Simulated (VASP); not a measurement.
# CdTe (Imm2) in VASP: notebook

Runs on CdTe. Level: PBEsol. Tasks: relaxation of the atoms.

All numbers are computed with VASP 6.6.1; they aren't measurements. Logs are shortened: lines on timing, memory, paths and dates and some standing lists are left out, and cuts for length are marked.

## Step 1: The cell of the first run

It takes space group Imm2 (No. 44, orthorhombic). Conventional cell: a = 4.581 Å, b = 4.635 Å, c = 6.457 Å, α = 90.00°, β = 90.00°, γ = 90.00°. Cd (site symmetry mm2) has 4 Te at 2.81 to 2.82 Å within 3.7 Å. Te (site symmetry mm2) has 4 Cd at 2.81 to 2.82 Å within 3.7 Å.

## Step 2: Relaxation of the atoms, PBEsol (strained cell)

INCAR

```
  PREC = Accurate
  ENCUT = 450
  EDIFF = 1E-7
  ISMEAR = 0
  SIGMA = 0.02
  LREAL = False
  LASPH = True
  NELM = 120
  ALGO = Normal
  ISIF = 2
  LWAVE = False
  LCHARG = False
  GGA = PS
  IBRION = 2
  NSW = 60
  EDIFFG = -0.002
  GGA_COMPAT = False
  NELMIN = 4
```

KPOINTS

```
Automatic mesh
0
Gamma
  6 6 6
```

POSCAR

```
CdTe
1.0
    0.0191534855      3.2585738974      3.2282689598
    3.2585738974      0.0191534855      3.2282689598
    3.2777273829      3.2777273829      0.0000000000
Cd Te
1 1
Direct
    0.0012377100      0.0012377100     -0.0012377100
    0.2487622900      0.2487622900      0.2512377100
```

Potentials or basis: VASP PAW PBE potentials, release 64 (Cd, Te).

Launch:

```console
$ cat potpaw_PBE.64/Cd/POTCAR potpaw_PBE.64/Te/POTCAR > POTCAR
$ mpirun -np 1 vasp_std > vasp.out
```

OUTCAR:

```text
PREC = Accurate
   ENCUT = 450
   EDIFF = 1E-7
   ISMEAR = 0
   LREAL = False
   LASPH = True
   NELM = 120
   ISIF = 2
   GGA = PS
   IBRION = 2
   NSW = 60
   EDIFFG = -0.002
   NELMIN = 4

 ion  position               nearest neighbor table
   1  0.001  0.001  0.999-   2 2.81   2 2.81   2 2.82   2 2.82
   2  0.249  0.249  0.251-   1 2.81   1 2.81   1 2.82   1 2.82

  LATTYP: Found a body centered orthorhombic cell.
 ALAT       =     4.5812322807
 B/A-ratio  =     1.0118252546
 C/A-ratio  =     1.4093452425

  Lattice vectors:

 A1 = (   3.2585738974,   0.0191534855,  -3.2282689598)
 A2 = (  -3.2585738974,  -0.0191534855,  -3.2282689598)
 A3 = (   0.0191534855,   3.2585738974,   3.2282689598)

Analysis of symmetry for initial positions (statically):
=====================================================================
 Subroutine PRICEL returns:
 Original cell was already a primitive cell.

 Routine SETGRP: Setting up the symmetry group for a
 body centered orthorhombic supercell.

 Subroutine GETGRP returns: Found  4 space group operations
 (whereof  4 operations were pure point group operations)
 out of a pool of  8 trial point group operations.

The static configuration has the point symmetry C_2v.

Analysis of symmetry for dynamics (positions and initial velocities):
=====================================================================
 Subroutine PRICEL returns:
 Original cell was already a primitive cell.

 Routine SETGRP: Setting up the symmetry group for a
 body centered orthorhombic supercell.

 Subroutine GETGRP returns: Found  4 space group operations
 (whereof  4 operations were pure point group operations)
 out of a pool of  8 trial point group operations.

The dynamic configuration has the point symmetry C_2v.

 Subroutine INISYM returns: Found  4 space group operations
 (whereof  4 operations are pure point group operations),
 and found     1 'primitive' translations

----------------------------------------------------------------------------------------

                                     Primitive cell

  volume of cell :      68.5551

  direct lattice vectors                    reciprocal lattice vectors
     0.019153486  3.258573897  3.228268960    -0.154348598  0.154348598  0.154881767
     3.258573897  0.019153486  3.228268960     0.154348598 -0.154348598  0.154881767
     3.277727383  3.277727383  0.000000000     0.152544718  0.152544718 -0.154881767

  length of vectors
     4.586980617  4.586980617  4.635406519     0.267647793  0.267647793  0.265571353

  position of ions in fractional coordinates (direct lattice)
     0.001237710  0.001237710  0.998762290
     0.248762290  0.248762290  0.251237710

  ion indices of the primitive-cell ions
   primitive index   ion index
                 1           1
                 2           2

----------------------------------------------------------------------------------------

 KPOINTS: Automatic mesh

Automatic generation of k-mesh.
 Grid dimensions read from file:
 generate k-points for:    6    6    6

 Generating k-lattice:

  Cartesian coordinates                     Fractional coordinates (reciprocal lattice)
    -0.025724766  0.025724766  0.025813628     0.166666667  0.000000000  0.000000000
     0.025724766 -0.025724766  0.025813628     0.000000000  0.166666667  0.000000000
     0.025424120  0.025424120 -0.025813628     0.000000000  0.000000000  0.166666667

  Length of vectors
     0.044607966  0.044607966  0.044261892

  Shift w.r.t. Gamma in fractional coordinates (k-lattice)
     0.000000000  0.000000000  0.000000000

 Subroutine IBZKPT returns following result:
 ===========================================

[... 54 lines left out ...]
   ISYM   =      2    0-nonsym 1-usesym 2-fastsym
   POTIM  = 0.5000    time-step for ionic-motion
   TEBEG  =    0.0;   TEEND  =   0.0 temperature during run
   PSTRESS=    0.0 pullay stress
   NELECT =      18.0000    total number of electrons
   NUPDOWN=      -1.0000    fix difference up-down
   EMIN   =  10.00;   EMAX   =-10.00  energy-range for DOS
   EFERMI =   0.00;   METHOD = LEGACY
   ISMEAR =     0;   SIGMA  =   0.02  broadening in eV -4-tet -1-fermi 0-gaus
   EFERMI_NEDOS =   21; number of points for ismear=-14 and -15
   IALGO  =     38    algorithm
   IMIX   =      4    mixing-type and parameters
     AMIX     =   0.40;   BMIX     =  1.00
     AMIX_MAG =   1.60;   BMIX_MAG =  1.00
  volume/ion in A,a.u.               =      34.28       231.32
  Fermi-wavevector in a.u.,A,eV,Ry     =   1.048300  1.981000 14.951899  1.098934
  Thomas-Fermi vector in A             =   2.183216
   LORBIT       =      0    0 simple, 1 ext, 2 COOP (PROOUT), +10 PAW based schemes
   GGA     = PS    functional components
   LHFCALC =     F    Hartree Fock is set to
   AEXX    =    0.0000 exact exchange contribution
   IVDW    =     0    specifies the selected vdW correction
   LEPSILON=     F    determine dielectric tensor
   LRPA    =     F    only Hartree local field effects (RPA)
 conjugate gradient relaxation of ions
 non-spin polarized calculation
 Gauss-broadening in eV      SIGMA  =   0.02
  energy-cutoff  :      450.00
  volume of cell :       68.56
 maximum number of plane-waves:      1500
   NGX = 15   NGY = 15   NGZ = 17

--------------------------------------- Ionic step        1  -------------------------------------------

 number of electron      18.0000006 magnetization

 Free energy of the ion-electron system (eV)
  ---------------------------------------------------
  ext. energy  EPLUGINS =         0.00000000
  ---------------------------------------------------
  free energy    TOTEN  =        -5.48266369 eV

  energy without entropy =       -5.48266369  energy(sigma->0) =       -5.48266369

------------------------ aborting loop because EDIFF is reached ----------------------------------------

  FORCE on cell =-STRESS in cart. coord.  units (eV):
  Direction    XX          YY          ZZ          XY          YZ          ZX
  --------------------------------------------------------------------------------------
  -------------------------------------------------------------------------------------
  Total       -0.0468877     -0.0468877      0.0205591     -0.0957079      0.0000000      0.0000000
  in kB       -1.0957957     -1.0957957      0.4804798     -2.2367549      0.0000000      0.0000000
  external PRESSURE =      -0.5703706 kB  Pullay stress =       0.0000000 kB

 VOLUME and BASIS-vectors are now :
 -----------------------------------------------------------------------------
  energy-cutoff  :      450.00
  volume of cell :       68.56
      direct lattice vectors                 reciprocal lattice vectors
     0.019153486  3.258573897  3.228268960    -0.154348598  0.154348598  0.154881767
     3.258573897  0.019153486  3.228268960     0.154348598 -0.154348598  0.154881767
     3.277727383  3.277727383  0.000000000     0.152544718  0.152544718 -0.154881767

 POSITION                                       TOTAL-FORCE (eV/Angst)
 -----------------------------------------------------------------------------------
      3.27773      3.27773      0.00799         0.000000      0.000000     -0.002983
      1.63886      1.63886      1.60614        -0.000000     -0.000000      0.002983
 -----------------------------------------------------------------------------------
    total drift:                               -0.000000     -0.000000     -0.000473

  FREE ENERGIE OF THE ION-ELECTRON SYSTEM (eV)
  ---------------------------------------------------
  free  energy   TOTEN  =        -5.4826636884 eV

  energy  without entropy=       -5.4826636884  energy(sigma->0) =       -5.48266369

--------------------------------------- Ionic step        2  -------------------------------------------

 number of electron      18.0000006 magnetization

 Free energy of the ion-electron system (eV)
  ---------------------------------------------------
  ext. energy  EPLUGINS =         0.00000000
  ---------------------------------------------------
  free energy    TOTEN  =        -5.48266437 eV

  energy without entropy =       -5.48266437  energy(sigma->0) =       -5.48266437

 E-fermi :   2.2782     XC(G=0):  -8.7474

 val. band max:        2.1690448744   @ k =   0.0000   0.0000   0.0000
 cond. band min:       2.7860698549   @ k =   0.0000   0.0000   0.0000
 fundamental gap:      0.6170249805
 Fermi energy:         2.2781970879

 k-point     1 :       0.0000    0.0000    0.0000
  band No.  band energies     occupation
      1      -9.0208      2.00000
      2      -6.0880      2.00000
      3      -6.0852      2.00000
      4      -6.0845      2.00000
      5      -5.8275      2.00000
      6      -5.8260      2.00000
      7       2.1084      2.00000
      8       2.1673      2.00000
      9       2.1690      2.00000
     10       2.7861      0.00000
     11       6.6474      0.00000
     12       6.6977      0.00000
     13       6.7508      0.00000
[... 354 lines left out ...]
  band No.  band energies     occupation
      1      -8.5291      2.00000
      2      -5.9646      2.00000
      3      -5.9480      2.00000
      4      -5.8950      2.00000
      5      -5.8042      2.00000
      6      -5.3933      2.00000
      7      -1.9473      2.00000
      8      -0.0499      2.00000
      9       0.5412      2.00000
     10       4.9300      0.00000
     11       5.6527      0.00000
     12       9.0542      0.00000
     13       9.7684      0.00000

 [... further k-points ...]
[... 5 lines left out ...]
  --------------------------------------------------------------------------------------
  -------------------------------------------------------------------------------------
  Total       -0.0481746     -0.0481746      0.0192605     -0.0973943      0.0000000      0.0000000
  in kB       -1.1258713     -1.1258713      0.4501314     -2.2761669      0.0000000      0.0000000
  external PRESSURE =      -0.6005370 kB  Pullay stress =       0.0000000 kB

 VOLUME and BASIS-vectors are now :
 -----------------------------------------------------------------------------
  energy-cutoff  :      450.00
  volume of cell :       68.56
      direct lattice vectors                 reciprocal lattice vectors
     0.019153486  3.258573897  3.228268960    -0.154348598  0.154348598  0.154881767
     3.258573897  0.019153486  3.228268960     0.154348598 -0.154348598  0.154881767
     3.277727383  3.277727383  0.000000000     0.152544718  0.152544718 -0.154881767

 POSITION                                       TOTAL-FORCE (eV/Angst)
 -----------------------------------------------------------------------------------
      3.27773      3.27773      0.00785         0.000000      0.000000     -0.001732
      1.63886      1.63886      1.60629        -0.000000     -0.000000      0.001732
 -----------------------------------------------------------------------------------
    total drift:                               -0.000000     -0.000000     -0.000499

  FREE ENERGIE OF THE ION-ELECTRON SYSTEM (eV)
  ---------------------------------------------------
  free  energy   TOTEN  =        -5.4826643718 eV

  energy  without entropy=       -5.4826643718  energy(sigma->0) =       -5.48266437

 reached required accuracy - stopping structural energy minimisation
```

Wall time 43 s (1 thread of Oxide Virtual Turin-like, shared host); peak memory 0.17 GiB.

Results:

* Free energy: -5.4827 eV
* Energy gained by relaxing: 0.0 meV/atom
* Ionic steps: 2
* Pressure after relaxing: -0.1 GPa
* Band gap on the k mesh: 0.62 eV

Stress tensor (GPa, compression positive):
```
-0.11 -0.23  0.00
-0.23 -0.11  0.00
 0.00  0.00  0.05
```

Final structure:
```
Cd Te
1.0
     0.01915    3.25857    3.22827
     3.25857    0.01915    3.22827
     3.27773    3.27773    0.00000
Cd Te
1 1
Direct
  0.00122 0.00122 0.99878
  0.24878 0.24878 0.25122
```

Caveat: the cell differs from its parent crystal (strained cell); semilocal functionals underestimate gaps, and a narrow one can read as zero; the PAW data sets were made with another functional, which shifts forces and pressure a little; spin-orbit coupling is left out, which moves the levels of the heavy elements.

## Step 3: Relaxation of the atoms, PBEsol (strained cell)

INCAR

```
SYSTEM = CdTe
PREC = Accurate
ENCUT = 450
EDIFF = 1E-7
ISMEAR = 0
SIGMA = 0.02
LREAL = .FALSE.
LASPH = .TRUE.
NELM = 120
ALGO = Normal
ISIF = 2
LWAVE = .FALSE.
LCHARG = .FALSE.
GGA = PS
IBRION = 2
NSW = 60
EDIFFG = -0.002
GGA_COMPAT = .FALSE.
NELMIN = 4
```

KPOINTS

```
regular mesh
0
G
  6 6 6
  0 0 0
```

POSCAR

```
CdTe
1.0
    0.0180108901      3.2597164928      3.2263249820
    3.2597164928      0.0180108901      3.2263249820
    3.2777273829      3.2777273829      0.0000000000
Cd Te
1 1
Direct
    0.0011514887      0.0011514887     -0.0011514887
    0.2488485113      0.2488485113      0.2511514887
```

Potentials or basis: VASP PAW PBE potentials, release 64 (Cd, Te).

Launch:

```console
$ cat potpaw_PBE.64/Cd/POTCAR potpaw_PBE.64/Te/POTCAR > POTCAR
$ mpirun -np 1 vasp_std > vasp.out
```

OUTCAR:

```text
SYSTEM = CdTe
   PREC = Accurate
   ENCUT = 450
   EDIFF = 1E-7
   ISMEAR = 0
   LREAL = .FALSE.
   LASPH = .TRUE.
   NELM = 120
   ISIF = 2
   GGA = PS
   IBRION = 2
   NSW = 60
   EDIFFG = -0.002
   NELMIN = 4

 ion  position               nearest neighbor table
   1  0.001  0.001  0.999-   2 2.81   2 2.81   2 2.82   2 2.82
   2  0.249  0.249  0.251-   1 2.81   1 2.81   1 2.82   1 2.82

  LATTYP: Found a body centered orthorhombic cell.
 ALAT       =     4.5844640286
[... 614 lines left out ...]
      8      -0.0495      2.00000
      9       0.5350      2.00000
     10       4.9211      0.00000
     11       5.6535      0.00000
     12       9.0534      0.00000
     13       9.7656      0.00000

 [... further k-points ...]
[... 5 lines left out ...]
  --------------------------------------------------------------------------------------
  -------------------------------------------------------------------------------------
  Total       -0.0522518     -0.0522518      0.0220250     -0.0921341      0.0000000      0.0000000
  in kB       -1.2210323     -1.2210323      0.5146856     -2.1530122      0.0000000      0.0000000
  external PRESSURE =      -0.6424597 kB  Pullay stress =       0.0000000 kB

 VOLUME and BASIS-vectors are now :
 -----------------------------------------------------------------------------
  energy-cutoff  :      450.00
  volume of cell :       68.56
      direct lattice vectors                 reciprocal lattice vectors
     0.018010890  3.259716493  3.226324982    -0.154239793  0.154239793  0.154975089
     3.259716493  0.018010890  3.226324982     0.154239793 -0.154239793  0.154975089
     3.277727383  3.277727383  0.000000000     0.152544718  0.152544718 -0.154975089

 POSITION                                       TOTAL-FORCE (eV/Angst)
 -----------------------------------------------------------------------------------
      3.27773      3.27773      0.00733         0.000000      0.000000     -0.001218
      1.63886      1.63886      1.60583        -0.000000     -0.000000      0.001218
 -----------------------------------------------------------------------------------
    total drift:                               -0.000000     -0.000000     -0.000486

  FREE ENERGIE OF THE ION-ELECTRON SYSTEM (eV)
  ---------------------------------------------------
  free  energy   TOTEN  =        -5.4826880238 eV

  energy  without entropy=       -5.4826880238  energy(sigma->0) =       -5.48268802

 reached required accuracy - stopping structural energy minimisation
```

OSZICAR:

```text
N       E                     dE             d eps       ncg     rms          rms(c)
DAV:   1     0.963783809875E+02    0.96378E+02   -0.78398E+03  1204   0.107E+03
DAV:   2    -0.195004246412E+01   -0.98328E+02   -0.94654E+02  1371   0.267E+02
DAV:   3    -0.570368283691E+01   -0.37536E+01   -0.37464E+01  1406   0.557E+01
DAV:   4    -0.574017890787E+01   -0.36496E-01   -0.36493E-01  1701   0.474E+00
DAV:   5    -0.574029119430E+01   -0.11229E-03   -0.11229E-03  1406   0.232E-01    0.535E+00
DAV:   6    -0.550150846958E+01    0.23878E+00   -0.54033E-01  1366   0.102E+01    0.449E+00
DAV:   7    -0.548366010580E+01    0.17848E-01   -0.11159E-01  1406   0.253E+00    0.184E+00
DAV:   8    -0.548266682969E+01    0.99328E-03   -0.98017E-03  1251   0.137E+00    0.534E-01
DAV:   9    -0.548263304193E+01    0.33788E-04   -0.79760E-04  1421   0.335E-01    0.119E-01
DAV:  10    -0.548266461061E+01   -0.31569E-04   -0.11869E-04  1261   0.115E-01    0.554E-02
DAV:  11    -0.548268963031E+01   -0.25020E-04   -0.48845E-05  1304   0.448E-02    0.327E-02
DAV:  12    -0.548268775492E+01    0.18754E-05   -0.49599E-06  1446   0.170E-02    0.175E-02
DAV:  13    -0.548268769048E+01    0.64440E-07   -0.39773E-07  1261   0.448E-03
   1 F= -.54826877E+01 E0= -.54826877E+01  d E =-.548269E+01
       N       E                     dE             d eps       ncg     rms          rms(c)
DAV:   1    -0.548268792223E+01   -0.16731E-06   -0.10897E-04  1236   0.797E-02    0.358E-03
DAV:   2    -0.548268799452E+01   -0.72294E-07   -0.71649E-07  1396   0.716E-03    0.262E-03
DAV:   3    -0.548268800790E+01   -0.13373E-07   -0.11299E-08   673   0.930E-04    0.123E-03
DAV:   4    -0.548268802382E+01   -0.15926E-07   -0.37415E-09   648   0.480E-04
   2 F= -.54826880E+01 E0= -.54826880E+01  d E =-.333344E-06
```

CONTCAR:

```text
CdTe
   1.00000000000000
     0.0180108901000000    3.2597164928000000    3.2263249820000000
     3.2597164928000000    0.0180108901000000    3.2263249820000000
     3.2777273829000002    3.2777273829000002    0.0000000000000000
  Cd              Te
     1     1
Direct
     0.0011358020024564    0.0011358020024564    0.9988641979975436
     0.2488641979975436    0.2488641979975436    0.2511358020024564

  0.00000000E+00  0.00000000E+00  0.00000000E+00
  0.00000000E+00  0.00000000E+00  0.00000000E+00
```

Wall time 41 s (1 thread of Oxide Virtual Turin-like, shared host); peak memory 0.17 GiB.

What came out:

| Item | Value |
| --- | --- |
| Free energy | -5.4827 eV |
| Energy gained by relaxing | 0.0 meV/atom |
| Ionic steps | 2 |
| Pressure after relaxing | -0.1 GPa |
| Band gap on the k mesh | 0.62 eV |

Stress tensor (GPa, compression positive):
```
-0.12 -0.22  0.00
-0.22 -0.12  0.00
 0.00  0.00  0.05
```

Final structure:
```
Cd Te
1.0
     0.01801    3.25972    3.22632
     3.25972    0.01801    3.22632
     3.27773    3.27773    0.00000
Cd Te
1 1
Direct
  0.00114 0.00114 0.99886
  0.24886 0.24886 0.25114
```

Caveat: the cell differs from its parent crystal (strained cell); semilocal functionals underestimate gaps, and a narrow one can read as zero; the PAW data sets were made with another functional, which shifts forces and pressure a little; spin-orbit coupling is left out, which moves the levels of the heavy elements.
